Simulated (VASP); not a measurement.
# Zr3AlN4 (P-43m) in VASP: single point with PBE

Aim: the single point of Zr3AlN4 with PBE.

Program: VASP 6.6.1. These are calculated values, not measurements. Logs are shortened: lines on timing, memory, paths and dates and some standing lists are left out, and cuts for length are marked.

## (1) The cell of the first run

It takes space group P-43m (No. 215, cubic). Conventional cell: a = 5.370 Å, b = 5.370 Å, c = 5.370 Å, α = 90.00°, β = 90.00°, γ = 90.00°. Within 2.9 Å of Zr (site symmetry -42m) lie 4 N at 2.21 Å and 2 Al at 2.69 Å. Within 2.5 Å of Al (site symmetry -43m) lie 4 N at 1.85 Å. N (site symmetry 3m) has 1 Al at 1.85 Å and 3 Zr at 2.21 Å within 2.5 Å.

The cell was generated, and may not be a known phase.

## (2) Single point, PBE

INCAR

```
SYSTEM = Zr3AlN4
  PREC = Accurate
  ENCUT = 600
  EDIFF = 1E-6
  ISMEAR = 0
  SIGMA = 0.15
  LREAL = .FALSE.
  LASPH = .TRUE.
  NELM = 120
  ALGO = Normal
  ISIF = 2
  LWAVE = .FALSE.
  LCHARG = .FALSE.
  GGA = PE
  NBANDS = 40
  GGA_COMPAT = .FALSE.
```

KPOINTS

```
Automatic mesh
0
G
  3 3 3
  0 0 0
```

POSCAR

```
Zr3AlN4
1.0
    5.3703656860      0.0000000000      0.0000000000
    0.0000000000      5.3703656860      0.0000000000
    0.0000000000      0.0000000000      5.3703656860
Zr Al N
3 1 4
Direct
    0.5000000000      0.0000000000      0.0000000000
    0.0000000000      0.5000000000      0.0000000000
    0.0000000000      0.0000000000      0.5000000000
    0.0000000000      0.0000000000      0.0000000000
    0.1990221275      0.1990221275      0.1990221275
    0.1990221275      0.8009778725      0.8009778725
    0.8009778725      0.8009778725      0.1990221275
    0.8009778725      0.1990221275      0.8009778725
```

Potentials or basis: VASP PAW PBE potentials, release 64 (Zr_sv, Al, N).

Started as:

```console
> cat potpaw_PBE.64/Zr_sv/POTCAR potpaw_PBE.64/Al/POTCAR potpaw_PBE.64/N/POTCAR > POTCAR
> mpirun -np 1 vasp_std > vasp.out
```

OUTCAR:

```text
SYSTEM = Zr3AlN4
   PREC = Accurate
   ENCUT = 600
   EDIFF = 1E-6
   ISMEAR = 0
   LREAL = .FALSE.
   LASPH = .TRUE.
   NELM = 120
   ISIF = 2
   GGA = PE

 ion  position               nearest neighbor table
   1  0.500  0.000  0.000-   5 2.21   6 2.21   7 2.21   8 2.21   4 2.69   4 2.69   2 3.80   3 3.80
                             2 3.80   2 3.80   3 3.80   3 3.80   3 3.80   2 3.80
   2  0.000  0.500  0.000-   5 2.21   6 2.21   7 2.21   8 2.21   4 2.69   4 2.69   1 3.80   3 3.80
                             1 3.80   3 3.80   3 3.80   3 3.80   1 3.80   1 3.80
   3  0.000  0.000  0.500-   5 2.21   6 2.21   7 2.21   8 2.21   4 2.69   4 2.69   1 3.80   1 3.80
                             2 3.80   2 3.80   2 3.80   2 3.80   1 3.80   1 3.80
   4  0.000  0.000  0.000-   5 1.85   6 1.85   7 1.85   8 1.85   2 2.69   3 2.69   1 2.69   3 2.69
                             2 2.69   1 2.69
   5  0.199  0.199  0.199-   4 1.85   2 2.21   3 2.21   1 2.21
   6  0.199  0.801  0.801-   4 1.85   2 2.21   3 2.21   1 2.21
   7  0.801  0.801  0.199-   4 1.85   2 2.21   3 2.21   1 2.21
   8  0.801  0.199  0.801-   4 1.85   2 2.21   3 2.21   1 2.21

  LATTYP: Found a simple cubic cell.
 ALAT       =     5.3703656860

  Lattice vectors:

 A1 = (   5.3703656860,   0.0000000000,   0.0000000000)
 A2 = (   0.0000000000,   5.3703656860,   0.0000000000)
 A3 = (   0.0000000000,   0.0000000000,   5.3703656860)

Analysis of symmetry for initial positions (statically):
=====================================================================
 Subroutine PRICEL returns:
 Original cell was already a primitive cell.

 Routine SETGRP: Setting up the symmetry group for a
 simple cubic supercell.

 Subroutine GETGRP returns: Found 24 space group operations
 (whereof 24 operations were pure point group operations)
 out of a pool of 48 trial point group operations.

The static configuration has the point symmetry T_d .

Analysis of symmetry for dynamics (positions and initial velocities):
=====================================================================
 Subroutine PRICEL returns:
 Original cell was already a primitive cell.

 Routine SETGRP: Setting up the symmetry group for a
 simple cubic supercell.

 Subroutine GETGRP returns: Found 24 space group operations
 (whereof 24 operations were pure point group operations)
 out of a pool of 48 trial point group operations.

The dynamic configuration has the point symmetry T_d .

 Subroutine INISYM returns: Found 24 space group operations
 (whereof 24 operations are pure point group operations),
 and found     1 'primitive' translations

----------------------------------------------------------------------------------------

                                     Primitive cell

  volume of cell :     154.8858

  direct lattice vectors                    reciprocal lattice vectors
     5.370365686  0.000000000  0.000000000     0.186207059  0.000000000  0.000000000
     0.000000000  5.370365686  0.000000000     0.000000000  0.186207059  0.000000000
     0.000000000  0.000000000  5.370365686     0.000000000  0.000000000  0.186207059

  length of vectors
     5.370365686  5.370365686  5.370365686     0.186207059  0.186207059  0.186207059

  position of ions in fractional coordinates (direct lattice)
     0.500000000  0.000000000  0.000000000
     0.000000000  0.500000000  0.000000000
     0.000000000  0.000000000  0.500000000
     0.000000000  0.000000000  0.000000000
     0.199022128  0.199022128  0.199022128
     0.199022128  0.800977872  0.800977872
     0.800977872  0.800977872  0.199022128
     0.800977872  0.199022128  0.800977872

  ion indices of the primitive-cell ions
   primitive index   ion index
                 1           1
                 2           2
                 3           3
                 4           4
                 5           5
                 6           6
                 7           7
                 8           8

----------------------------------------------------------------------------------------

 KPOINTS: Automatic mesh

Automatic generation of k-mesh.
 Grid dimensions read from file:
 generate k-points for:    3    3    3

 Generating k-lattice:

  Cartesian coordinates                     Fractional coordinates (reciprocal lattice)
     0.062069020  0.000000000  0.000000000     0.333333333  0.000000000  0.000000000
     0.000000000  0.062069020  0.000000000     0.000000000  0.333333333  0.000000000
     0.000000000  0.000000000  0.062069020     0.000000000  0.000000000  0.333333333

  Length of vectors
     0.062069020  0.062069020  0.062069020

  Shift w.r.t. Gamma in fractional coordinates (k-lattice)
     0.000000000  0.000000000  0.000000000

 Subroutine IBZKPT returns following result:
 ===========================================

 Found      4 irreducible k-points:

 Following reciprocal coordinates:
            Coordinates               Weight
  0.000000  0.000000  0.000000      1.000000
  0.333333  0.000000  0.000000      6.000000
  0.333333  0.333333  0.000000     12.000000
  0.333333  0.333333  0.333333      8.000000
   k-points           NKPTS =      4   k-points in BZ     NKDIM =      4   number of bands    NBANDS=     40
   number of dos      NEDOS =    301   number of ions     NIONS =      8
   total plane-waves  NPLWV = 110592
   dimension x,y,z NGX =    48 NGY =   48 NGZ =   48
   dimension x,y,z NGXF=    96 NGYF=   96 NGZF=   96
   ions per type =               3   1   4
   NGX,Y,Z   is equivalent  to a cutoff of  14.86, 14.86, 14.86 a.u.
   NGXF,Y,Z  is equivalent  to a cutoff of  29.72, 29.72, 29.72 a.u.
 SYSTEM =  Zr3AlN4
   PREC   = accura    normal or accurate (medium, high low for compatibility)
   ISTART =      0    job   : 0-new  1-cont  2-samecut
   ICHARG =      2    charge: 1-file 2-atom 10-const
   ISPIN  =      1    spin polarized calculation?
   LNONCOLLINEAR =      F non collinear calculations
   LSORBIT =      F    spin-orbit coupling
   LASPH  =      T    aspherical Exc in radial PAW
   ENCUT  =  600.0 eV  44.10 Ry    6.64 a.u.  10.73 10.73 10.73*2*pi/ulx,y,z
   NELM   =    120;   NELMIN=  2; NELMDL= -5     # of ELM steps
   EDIFF  = 0.1E-05   stopping-criterion for ELM
   LREAL  =      F    real-space projection
   EDIFFG = 0.1E-04   stopping-criterion for IOM
   NSW    =      0    number of steps for IOM
   IBRION =     -1    ionic relax: 0-MD 1-quasi-New 2-CG
   NFREE  =      0    steps in history (QN), initial steepest desc. (CG)
   ISIF   =      2    stress and relaxation
   ISYM   =      2    0-nonsym 1-usesym 2-fastsym
   POTIM  = 0.5000    time-step for ionic-motion
   TEBEG  =    0.0;   TEEND  =   0.0 temperature during run
   PSTRESS=    0.0 pullay stress
   NELECT =      59.0000    total number of electrons
   NUPDOWN=      -1.0000    fix difference up-down
   EMIN   =  10.00;   EMAX   =-10.00  energy-range for DOS
   EFERMI =   0.00;   METHOD = LEGACY
   ISMEAR =     0;   SIGMA  =   0.15  broadening in eV -4-tet -1-fermi 0-gaus
   EFERMI_NEDOS =   21; number of points for ismear=-14 and -15
   IALGO  =     38    algorithm
   IMIX   =      4    mixing-type and parameters
     AMIX     =   0.40;   BMIX     =  1.00
     AMIX_MAG =   1.60;   BMIX_MAG =  1.00
  volume/ion in A,a.u.               =      19.36       130.65
  Fermi-wavevector in a.u.,A,eV,Ry     =   1.186738  2.242610 19.161737  1.408348
  Thomas-Fermi vector in A             =   2.322905
   LORBIT       =      0    0 simple, 1 ext, 2 COOP (PROOUT), +10 PAW based schemes
   GGA     = PE    functional components
   LHFCALC =     F    Hartree Fock is set to
   AEXX    =    0.0000 exact exchange contribution
   IVDW    =     0    specifies the selected vdW correction
   LEPSILON=     F    determine dielectric tensor
   LRPA    =     F    only Hartree local field effects (RPA)
 non-spin polarized calculation
 Gauss-broadening in eV      SIGMA  =   0.15
  energy-cutoff  :      600.00
  volume of cell :      154.89
 maximum number of plane-waves:      5185
 NGX is ok and might be reduce to    48
   NGX = 21   NGY = 21   NGZ = 21

 number of electron      58.9999995 magnetization

 Free energy of the ion-electron system (eV)
  ---------------------------------------------------
  ext. energy  EPLUGINS =         0.00000000
  ---------------------------------------------------
  free energy    TOTEN  =       -67.87358404 eV

  energy without entropy =      -67.72511857  energy(sigma->0) =      -67.79935131

 E-fermi :   5.6880     XC(G=0):  -9.0485

 val. band max:        5.6738154933   @ k =   0.0000   0.0000   0.0000
 cond. band min:       5.7399010489   @ k =   0.3333   0.3333   0.3333
 fundamental gap:      0.0660855556
 Fermi energy:         5.6880058487

 k-point     1 :       0.0000    0.0000    0.0000
  band No.  band energies     occupation
      1     -44.3883      2.00000
      2     -44.3662      2.00000
      3     -44.3662      2.00000
      4     -22.6718      2.00000
      5     -22.6718      2.00000
      6     -22.6718      2.00000
[... 32 lines left out ...]
     39       8.5270      0.00000
     40       8.5270      0.00000

 k-point     2 :       0.3333    0.0000    0.0000
  band No.  band energies     occupation
      1     -44.3836      2.00000
      2     -44.3708      2.00000
      3     -44.3662      2.00000
      4     -22.6505      2.00000
      5     -22.6505      2.00000
      6     -22.6274      2.00000
[... 32 lines left out ...]
     39       8.8017      0.00000
     40       9.4130      0.00000

 k-point     3 :       0.3333    0.3333    0.0000
  band No.  band energies     occupation
      1     -44.3797      2.00000
      2     -44.3716      2.00000
      3     -44.3691      2.00000
      4     -22.7092      2.00000
      5     -22.6300      2.00000
      6     -22.5411      2.00000
[... 32 lines left out ...]
     39       8.7102      0.00000
     40       9.0784      0.00000

 k-point     4 :       0.3333    0.3333    0.3333
  band No.  band energies     occupation
      1     -44.3771      2.00000
      2     -44.3716      2.00000
      3     -44.3716      2.00000
      4     -22.7974      2.00000
      5     -22.5441      2.00000
      6     -22.5441      2.00000
[... 32 lines left out ...]
     39       8.4117      0.00000
     40       8.4117      0.00000

------------------------ aborting loop because EDIFF is reached ----------------------------------------

  FORCE on cell =-STRESS in cart. coord.  units (eV):
  Direction    XX          YY          ZZ          XY          YZ          ZX
  --------------------------------------------------------------------------------------
  -------------------------------------------------------------------------------------
  Total       -0.3446310     -0.3446310     -0.3446310      0.0000000      0.0000000      0.0000000
  in kB       -3.5649495     -3.5649495     -3.5649495      0.0000000      0.0000000      0.0000000
  external PRESSURE =      -3.5649495 kB  Pullay stress =       0.0000000 kB

 VOLUME and BASIS-vectors are now :
 -----------------------------------------------------------------------------
  energy-cutoff  :      600.00
  volume of cell :      154.89
      direct lattice vectors                 reciprocal lattice vectors
     5.370365686  0.000000000  0.000000000     0.186207059  0.000000000  0.000000000
     0.000000000  5.370365686  0.000000000     0.000000000  0.186207059  0.000000000
     0.000000000  0.000000000  5.370365686     0.000000000  0.000000000  0.186207059

 POSITION                                       TOTAL-FORCE (eV/Angst)
 -----------------------------------------------------------------------------------
      2.68518      0.00000      0.00000        -0.000000      0.000000     -0.000000
      0.00000      2.68518      0.00000        -0.000000      0.000000     -0.000000
      0.00000      0.00000      2.68518         0.000000      0.000000     -0.000000
      0.00000      0.00000      0.00000         0.000000      0.000000      0.000000
      1.06882      1.06882      1.06882        -0.011680     -0.011680     -0.011680
      1.06882      4.30154      4.30154        -0.011680      0.011680      0.011680
      4.30154      4.30154      1.06882         0.011680      0.011680     -0.011680
      4.30154      1.06882      4.30154         0.011680     -0.011680      0.011680
 -----------------------------------------------------------------------------------
    total drift:                                0.000000      0.000000      0.000000

  FREE ENERGIE OF THE ION-ELECTRON SYSTEM (eV)
  ---------------------------------------------------
  free  energy   TOTEN  =       -67.8735840401 eV

  energy  without entropy=      -67.7251185703  energy(sigma->0) =      -67.79935131
```

It took 48 s on 1 thread of Intel Xeon (Emerald Rapids), shared host; peak memory 0.32 GiB.

What came out:

```yaml
Free_energy: -67.8736 eV
Pressure: -0.4 GPa
Largest_force: 0.020 eV/Å
Band_gap_on_the_k_mesh: zero (an odd number of electrons rules out a gap without spin polarisation)
```

Forces in eV/Å, atoms in the order of the input:
```
Zr   0.000  0.000  0.000
Zr   0.000  0.000  0.000
Zr   0.000  0.000  0.000
Al   0.000  0.000  0.000
N   -0.012 -0.012 -0.012
N   -0.012  0.012  0.012
N    0.012  0.012 -0.012
N    0.012 -0.012  0.012
```

Levels at points of the mesh, in eV from the Fermi level:
| k point | band 27 | band 28 | band 29 | band 30 | band 31 | band 32 | band 33 | band 34 |
| --- | --- | --- | --- | --- | --- | --- | --- | --- |
| (0.00, 0.00, 0.00) | -3.68 | -3.68 | -0.46 | -0.46 | -0.45 | -0.01 | -0.01 | -0.01 |

Caveat: the k points lie up to 0.39 Å⁻¹ apart, too coarse for converged energies and pressures of a metal; an odd number of electrons without spin polarisation forces a metal; a magnetic or distorted state may lie lower.

The gap in the log of VASP goes by the Fermi energy; the results here count the filled bands.